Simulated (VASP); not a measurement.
# Si40H17Cl7 in VASP: single point with LDA

Aim: the single point of Si40H17Cl7 with LDA.

All numbers are computed with VASP 6.6.1; they aren't measurements. Logs are shortened: lines on timing, memory, paths and dates and some standing lists are left out, and cuts for length are marked.

### 1 The cell of the first run

The cell holds a slab with vacuum, 64 atoms: a = 7.679 Å, b = 15.358 Å, c = 20.220 Å, α = 90.00°, β = 90.00°, γ = 90.00°.

### 2 Single point, LDA

INCAR

```
PREC = Accurate
ENCUT = 400
EDIFF = 1E-6
ISMEAR = -1
SIGMA = 0.05
LREAL = Auto
LASPH = True
NELM = 120
ALGO = Normal
ISIF = 2
LWAVE = False
LCHARG = False
GGA = CA
NBANDS = 151
GGA_COMPAT = False
NELMDL = -8
```

KPOINTS

```
Automatic mesh
0
Gamma
  2 1 1
```

POSCAR

```
Si40H17Cl7
1.0
    7.6791800000      0.0000000000      0.0000000000
    0.0000000000     15.3583590000      0.0000000000
    0.0000000000      0.0000000000     20.2197350000
H Si Cl
17 40 7
Direct
    0.4093920000      0.0000000000      0.0494566000
    0.0906080000      0.0000000000      0.0494566000
    0.9093920000      0.0000000000      0.0494566000
    0.5906080000      0.0000000000      0.0494566000
    0.4093920000      0.2500000000      0.0494566000
    0.0906080000      0.2500000000      0.0494566000
    0.9093920000      0.2500000000      0.0494566000
    0.5906080000      0.2500000000      0.0494566000
    0.4093920000      0.5000000000      0.0494566000
    0.0906080000      0.5000000000      0.0494566000
    0.9093920000      0.5000000000      0.0494566000
    0.5906080000      0.5000000000      0.0494566000
    0.4093920000      0.7500000000      0.0494566000
    0.0906080000      0.7500000000      0.0494566000
    0.9093920000      0.7500000000      0.0494566000
    0.5906080000      0.7500000000      0.0494566000
    0.7499412547      0.6256807597      0.4563726382
    0.2500000000      0.0000000000      0.0922613000
    0.7500000000      0.0000000000      0.0922613000
    0.2500000000      0.2500000000      0.0922613000
    0.7500000000      0.2500000000      0.0922613000
    0.2500000000      0.5000000000      0.0922613000
    0.7500000000      0.5000000000      0.0922613000
    0.2500000000      0.7500000000      0.0922613000
    0.7500000000      0.7500000000      0.0922613000
    0.2499939478      0.1248772777      0.1554253135
    0.7500174605      0.1250842490      0.1551417156
    0.2499978454      0.3747538715      0.1601126877
    0.7500091328      0.3749870159      0.1601911164
    0.2498892735      0.6249738066      0.1549865237
    0.7499121166      0.6249628847      0.1553022666
    0.2499903477      0.8750669018      0.1599447632
    0.7500086916      0.8752122774      0.1607058453
   -0.0002059574      0.1238481635      0.2189134960
    0.5002154658      0.1238515835      0.2188977898
    0.0001874464      0.3717908616      0.2282205668
    0.4998227216      0.3717807242      0.2282047804
    0.0001912950      0.6248473827      0.2188169275
    0.4995910004      0.6248559859      0.2187923336
    0.0012116971      0.8785150260      0.2283103638
    0.4987896836      0.8785242626      0.2282907369
    0.0100498968      0.0069161462      0.2920032082
    0.4899531887      0.0069210993      0.2919895726
    0.0012879037      0.2422406397      0.2907597125
    0.4987270635      0.2422352925      0.2907487746
    0.0058208455      0.5029216154      0.2887078716
    0.4942809538      0.5029401656      0.2886787805
    0.0061000451      0.7470153917      0.2883682587
    0.4939906091      0.7470048490      0.2883458656
    0.2500109498      0.0427470565      0.3578238214
    0.7499901062      0.0439045702      0.3461921291
    0.2500106307      0.1976065181      0.3488160389
    0.7500004160      0.2012756708      0.3475276985
    0.2500680358      0.5470257754      0.3480646561
    0.7500435334      0.5479924233      0.3381733725
    0.2500631196      0.7024276023      0.3476705877
    0.7500487106      0.7023805802      0.3379112113
    0.7499360417     -0.0001011591      0.4430326537
    0.2500617583      0.2555840122      0.4414585450
    0.7499656062      0.2456729260      0.4439320739
    0.2498874277      0.5038293296      0.4446897674
    0.7496887032      0.5247526755      0.4462322042
    0.2500150471      0.7464060498      0.4442331797
    0.7498699284      0.7264053326      0.4459423287
```

Potentials or basis: VASP PAW LDA potentials, release 64 (H, Si, Cl).

Run with:

```sh
$ cat potpaw_LDA.64/H/POTCAR potpaw_LDA.64/Si/POTCAR potpaw_LDA.64/Cl/POTCAR > POTCAR
$ mpirun -np 1 vasp_std > vasp.out
```

OUTCAR:

```text
PREC = Accurate
   ENCUT = 400
   EDIFF = 1E-6
   ISMEAR = -1
   LREAL = Auto
   LASPH = True
   NELM = 120
   ISIF = 2
   GGA = CA
   NELMDL = -8

 ion  position               nearest neighbor table
   1  0.409  0.000  0.049-  18 1.50
   2  0.091  0.000  0.049-  18 1.50
   3  0.909  0.000  0.049-  19 1.50
   4  0.591  0.000  0.049-  19 1.50
   5  0.409  0.250  0.049-  20 1.50
   6  0.091  0.250  0.049-  20 1.50
[... 8 lines left out ...]
  15  0.909  0.750  0.049-  25 1.50
  16  0.591  0.750  0.049-  25 1.50
  17  0.750  0.626  0.456-  64 1.56  62 1.56
  18  0.250  0.000  0.092-   1 1.50   2 1.50  26 2.30  32 2.36
  19  0.750  0.000  0.092-   3 1.50   4 1.50  27 2.30  33 2.36
  20  0.250  0.250  0.092-   5 1.50   6 1.50  26 2.31  28 2.36
  21  0.750  0.250  0.092-   7 1.50   8 1.50  27 2.30  29 2.36
  22  0.250  0.500  0.092-   9 1.50  10 1.50  30 2.30  28 2.36
  23  0.750  0.500  0.092-  11 1.50  12 1.50  31 2.30  29 2.36
[... 24 lines left out ...]
  48  0.006  0.747  0.288-  57 2.31  56 2.33  38 2.35  40 2.36
  49  0.494  0.747  0.288-  57 2.31  56 2.33  39 2.35  41 2.36
  50  0.250  0.043  0.358-  42 2.34  43 2.34  52 2.39
  51  0.750  0.044  0.346-  58 2.07  43 2.35  42 2.35  53 2.42
  52  0.250  0.198  0.349-  59 2.07  44 2.34  45 2.34  50 2.39
  53  0.750  0.201  0.348-  60 2.07  45 2.33  44 2.33  51 2.42
  54  0.250  0.547  0.348-  61 2.06  46 2.33  47 2.33  56 2.39
  55  0.750  0.548  0.338-  62 2.21  46 2.31  47 2.31  57 2.37
  56  0.250  0.702  0.348-  63 2.07  49 2.33  48 2.33  54 2.39
  57  0.750  0.702  0.338-  64 2.22  48 2.31  49 2.31  55 2.37
  58  0.750  1.000  0.443-  51 2.07
  59  0.250  0.256  0.441-  52 2.07
  60  0.750  0.246  0.444-  53 2.07
  61  0.250  0.504  0.445-  54 2.06
  62  0.750  0.525  0.446-  17 1.56  55 2.21
  63  0.250  0.746  0.444-  56 2.07
  64  0.750  0.726  0.446-  17 1.56  57 2.22

  LATTYP: Found a simple orthorhombic cell.
 ALAT       =     7.6791800000
 B/A-ratio  =     1.9999998698
 C/A-ratio  =     2.6330591287

  Lattice vectors:

 A1 = (   7.6791800000,   0.0000000000,   0.0000000000)
 A2 = (   0.0000000000,  15.3583590000,   0.0000000000)
 A3 = (   0.0000000000,   0.0000000000,  20.2197350000)

Analysis of symmetry for initial positions (statically):
=====================================================================
 Subroutine PRICEL returns:
 Original cell was already a primitive cell.

 Routine SETGRP: Setting up the symmetry group for a
 simple orthorhombic supercell.

 Subroutine GETGRP returns: Found  1 space group operations
 (whereof  1 operations were pure point group operations)
 out of a pool of  8 trial point group operations.

The static configuration has the point symmetry C_1 .

Analysis of symmetry for dynamics (positions and initial velocities):
=====================================================================
 Subroutine PRICEL returns:
 Original cell was already a primitive cell.

 Routine SETGRP: Setting up the symmetry group for a
 simple orthorhombic supercell.

 Subroutine GETGRP returns: Found  1 space group operations
 (whereof  1 operations were pure point group operations)
 out of a pool of  8 trial point group operations.

The dynamic configuration has the point symmetry C_1 .

 Subroutine INISYM returns: Found  1 space group operations
 (whereof  1 operations are pure point group operations),
 and found     1 'primitive' translations

----------------------------------------------------------------------------------------

                                     Primitive cell

  volume of cell :    2384.7075

  direct lattice vectors                    reciprocal lattice vectors
     7.679180000  0.000000000  0.000000000     0.130222237  0.000000000  0.000000000
     0.000000000 15.358359000  0.000000000     0.000000000  0.065111123  0.000000000
     0.000000000  0.000000000 20.219735000     0.000000000  0.000000000  0.049456632

  length of vectors
     7.679180000 15.358359000 20.219735000     0.130222237  0.065111123  0.049456632

  position of ions in fractional coordinates (direct lattice)
     0.409392000  0.000000000  0.049456600
     0.090608000  0.000000000  0.049456600
     0.909392000  0.000000000  0.049456600
     0.590608000  0.000000000  0.049456600
     0.409392000  0.250000000  0.049456600
     0.090608000  0.250000000  0.049456600
[... 56 lines left out ...]
     0.250015047  0.746406050  0.444233180
     0.749869928  0.726405333  0.445942329

  ion indices of the primitive-cell ions
   primitive index   ion index
                 1           1
                 2           2
                 3           3
                 4           4
                 5           5
                 6           6
[... 56 lines left out ...]
                63          63
                64          64

----------------------------------------------------------------------------------------

 KPOINTS: Automatic mesh

Automatic generation of k-mesh.
 Grid dimensions read from file:
 generate k-points for:    2    1    1

 Generating k-lattice:

  Cartesian coordinates                     Fractional coordinates (reciprocal lattice)
     0.065111119  0.000000000  0.000000000     0.500000000  0.000000000  0.000000000
     0.000000000  0.065111123  0.000000000     0.000000000  1.000000000  0.000000000
     0.000000000  0.000000000  0.049456632     0.000000000  0.000000000  1.000000000

  Length of vectors
     0.065111119  0.065111123  0.049456632

  Shift w.r.t. Gamma in fractional coordinates (k-lattice)
     0.000000000  0.000000000  0.000000000

 Subroutine IBZKPT returns following result:
 ===========================================

 Found      2 irreducible k-points:

 Following reciprocal coordinates:
            Coordinates               Weight
  0.000000  0.000000  0.000000      1.000000
  0.500000  0.000000  0.000000      1.000000
   k-points           NKPTS =      2   k-points in BZ     NKDIM =      2   number of bands    NBANDS=    151
   number of dos      NEDOS =    301   number of ions     NIONS =     64
   total plane-waves  NPLWV = 700000
   dimension x,y,z NGX =    50 NGY =  100 NGZ =  140
   dimension x,y,z NGXF=   100 NGYF=  200 NGZF=  280
   ions per type =              17  40   7
   NGX,Y,Z   is equivalent  to a cutoff of  10.82, 10.82, 11.51 a.u.
   NGXF,Y,Z  is equivalent  to a cutoff of  21.65, 21.65, 23.02 a.u.
 SYSTEM =  unknown system
   PREC   = accura    normal or accurate (medium, high low for compatibility)
   ISTART =      0    job   : 0-new  1-cont  2-samecut
   ICHARG =      2    charge: 1-file 2-atom 10-const
   ISPIN  =      1    spin polarized calculation?
   LNONCOLLINEAR =      F non collinear calculations
   LSORBIT =      F    spin-orbit coupling
   LASPH  =      T    aspherical Exc in radial PAW
   ENCUT  =  400.0 eV  29.40 Ry    5.42 a.u.  12.52 25.05 32.97*2*pi/ulx,y,z
   NELM   =    120;   NELMIN=  2; NELMDL= -8     # of ELM steps
   EDIFF  = 0.1E-05   stopping-criterion for ELM
   LREAL  =      T    real-space projection
   EDIFFG = 0.1E-04   stopping-criterion for IOM
   NSW    =      0    number of steps for IOM
   IBRION =     -1    ionic relax: 0-MD 1-quasi-New 2-CG
   NFREE  =      0    steps in history (QN), initial steepest desc. (CG)
   ISIF   =      2    stress and relaxation
   ISYM   =      2    0-nonsym 1-usesym 2-fastsym
   POTIM  = 0.5000    time-step for ionic-motion
   TEBEG  =    0.0;   TEEND  =   0.0 temperature during run
   PSTRESS=    0.0 pullay stress
   NELECT =     226.0000    total number of electrons
   NUPDOWN=      -1.0000    fix difference up-down
   EMIN   =  10.00;   EMAX   =-10.00  energy-range for DOS
   EFERMI =   0.00;   METHOD = LEGACY
   ISMEAR =    -1;   SIGMA  =   0.05  broadening in eV -4-tet -1-fermi 0-gaus
   EFERMI_NEDOS =   21; number of points for ismear=-14 and -15
   IALGO  =     38    algorithm
   IMIX   =      4    mixing-type and parameters
     AMIX     =   0.40;   BMIX     =  1.00
     AMIX_MAG =   1.60;   BMIX_MAG =  1.00
  volume/ion in A,a.u.               =      37.26       251.45
  Fermi-wavevector in a.u.,A,eV,Ry     =   0.746390  1.410473  7.579783  0.557098
  Thomas-Fermi vector in A             =   1.842200
   LORBIT       =      0    0 simple, 1 ext, 2 COOP (PROOUT), +10 PAW based schemes
   GGA     = CA    functional components
   LHFCALC =     F    Hartree Fock is set to
   AEXX    =    0.0000 exact exchange contribution
   IVDW    =     0    specifies the selected vdW correction
   LEPSILON=     F    determine dielectric tensor
   LRPA    =     F    only Hartree local field effects (RPA)
 non-spin polarized calculation
  energy-cutoff  :      400.00
  volume of cell :     2384.71
 maximum number of plane-waves:     43263
   NGX = 25   NGY = 51   NGZ = 65

 number of electron     225.9999978 magnetization

 Free energy of the ion-electron system (eV)
  ---------------------------------------------------
  ext. energy  EPLUGINS =         0.00000000
  ---------------------------------------------------
  free energy    TOTEN  =      -312.22799581 eV

  energy without entropy =     -312.15586750  energy(sigma->0) =     -312.19193165

 E-fermi :  -0.4604     XC(G=0):  -4.7771

 val. band max:       -0.4870187205   @ k =   0.5000   0.0000   0.0000
 cond. band min:      -0.4387737239   @ k =   0.0000   0.0000   0.0000
 fundamental gap:      0.0482449966
 Fermi energy:        -0.4603519023

 k-point     1 :       0.0000    0.0000    0.0000
  band No.  band energies     occupation
      1     -18.5894      2.00000
      2     -17.6940      2.00000
      3     -16.8480      2.00000
      4     -16.7036      2.00000
      5     -16.4117      2.00000
      6     -16.2822      2.00000
[... 117 lines left out ...]
    124       1.1216      0.00000
    125       1.2708      0.00000

 k-point     2 :       0.5000    0.0000    0.0000
  band No.  band energies     occupation
      1     -18.5882      2.00000
      2     -17.6917      2.00000
      3     -16.8505      2.00000
      4     -16.7071      2.00000
      5     -16.4020      2.00000
      6     -16.2726      2.00000
[... 117 lines left out ...]
    124       1.3717      0.00000
    125       1.5169      0.00000
 [bands above 125 left out]

------------------------ aborting loop because EDIFF is reached ----------------------------------------

  FORCE on cell =-STRESS in cart. coord.  units (eV):
  Direction    XX          YY          ZZ          XY          YZ          ZX
  --------------------------------------------------------------------------------------
  -------------------------------------------------------------------------------------
  Total       24.9190515     -7.7438003     -0.7621352     -0.0017118     -0.0370256      0.0063100
  in kB       16.7419857     -5.2027098     -0.5120442     -0.0011501     -0.0248758      0.0042394
  external PRESSURE =       3.6757439 kB  Pullay stress =       0.0000000 kB

 VOLUME and BASIS-vectors are now :
 -----------------------------------------------------------------------------
  energy-cutoff  :      400.00
  volume of cell :     2384.71
      direct lattice vectors                 reciprocal lattice vectors
     7.679180000  0.000000000  0.000000000     0.130222237  0.000000000  0.000000000
     0.000000000 15.358359000  0.000000000     0.000000000  0.065111123  0.000000000
     0.000000000  0.000000000 20.219735000     0.000000000  0.000000000  0.049456632

 POSITION                                       TOTAL-FORCE (eV/Angst)
 -----------------------------------------------------------------------------------
      3.14379      0.00000      1.00000        -0.459349     -0.091561     -0.030858
      0.69580      0.00000      1.00000         0.459316     -0.091533     -0.030973
      6.98338      0.00000      1.00000        -0.461851     -0.108010     -0.032418
      4.53539      0.00000      1.00000         0.461751     -0.108014     -0.032168
      3.14379      3.83959      1.00000        -0.454628      0.093770     -0.028127
      0.69580      3.83959      1.00000         0.454598      0.093827     -0.028241
[... 56 lines left out ...]
      1.91991     11.46357      8.98228        -0.000069     -0.009381     -0.026820
      5.75839     11.15639      9.01684         0.001513     -0.023152     -0.006696
 -----------------------------------------------------------------------------------
    total drift:                                0.001128      0.004208     -0.011735

  FREE ENERGIE OF THE ION-ELECTRON SYSTEM (eV)
  ---------------------------------------------------
  free  energy   TOTEN  =      -312.2279958087 eV

  energy  without entropy=     -312.1558674983  energy(sigma->0) =     -312.19193165
```

Run time: 53 min. Hardware: 1 thread of Intel Xeon 8259CL, shared host; peak memory 1.1 GiB.

What came out:

* Free energy: -312.2280 eV
* Largest force: 0.475 eV/Å
* Band gap on the k mesh: 0.05 eV (least direct gap 0.21 eV)

Forces on the atoms (eV/Å):
```
H   -0.459 -0.092 -0.031
H    0.459 -0.092 -0.031
H   -0.462 -0.108 -0.032
H    0.462 -0.108 -0.032
H   -0.455  0.094 -0.028
H    0.455  0.094 -0.028
H   -0.458  0.116 -0.039
H    0.458  0.116 -0.039
H   -0.460 -0.058 -0.018
H    0.460 -0.059 -0.018
H   -0.460 -0.049 -0.016
H    0.460 -0.050 -0.016
H   -0.464  0.045 -0.023
H    0.464  0.046 -0.024
H   -0.459  0.054 -0.014
H    0.459  0.054 -0.014
H   -0.002 -0.001 -0.001
Si   0.000 -0.144 -0.002
Si   0.001 -0.146  0.040
Si   0.000  0.106  0.029
Si   0.001  0.149  0.001
Si  -0.001 -0.315  0.055
Si   0.000 -0.303  0.076
Si  -0.001  0.319  0.035
Si   0.000  0.337  0.131
Si   0.000  0.003 -0.003
Si  -0.001  0.000  0.002
Si   0.000 -0.003  0.000
Si   0.000  0.000 -0.001
Si   0.000  0.001 -0.003
Si   0.001 -0.001 -0.010
Si   0.000 -0.003  0.003
Si   0.000  0.001 -0.002
Si  -0.002 -0.006 -0.006
Si   0.002 -0.006 -0.005
Si  -0.001 -0.003  0.002
Si   0.001 -0.001  0.005
Si  -0.001  0.002  0.001
Si   0.003  0.001  0.000
Si  -0.002  0.004  0.004
Si   0.003  0.002  0.007
Si  -0.005  0.001 -0.008
Si   0.005  0.001 -0.008
Si   0.001  0.005 -0.002
Si  -0.002  0.005 -0.002
Si   0.001 -0.005 -0.004
Si  -0.002 -0.008 -0.003
Si  -0.001  0.004 -0.007
Si   0.000  0.007 -0.007
Si   0.000 -0.016  0.038
Si   0.000 -0.025  0.018
Si   0.000  0.013  0.023
Si   0.000  0.018  0.027
Si   0.000 -0.012  0.036
Si  -0.001 -0.010  0.018
Si   0.000  0.017  0.035
Si  -0.001  0.014  0.006
Cl   0.000  0.011 -0.022
Cl   0.000 -0.002 -0.017
Cl   0.000 -0.005 -0.016
Cl   0.001  0.007 -0.019
Cl   0.002  0.018 -0.008
Cl   0.000 -0.009 -0.027
Cl   0.002 -0.023 -0.007
```

Caveat: there is no dipole correction, which matters where the two faces differ.
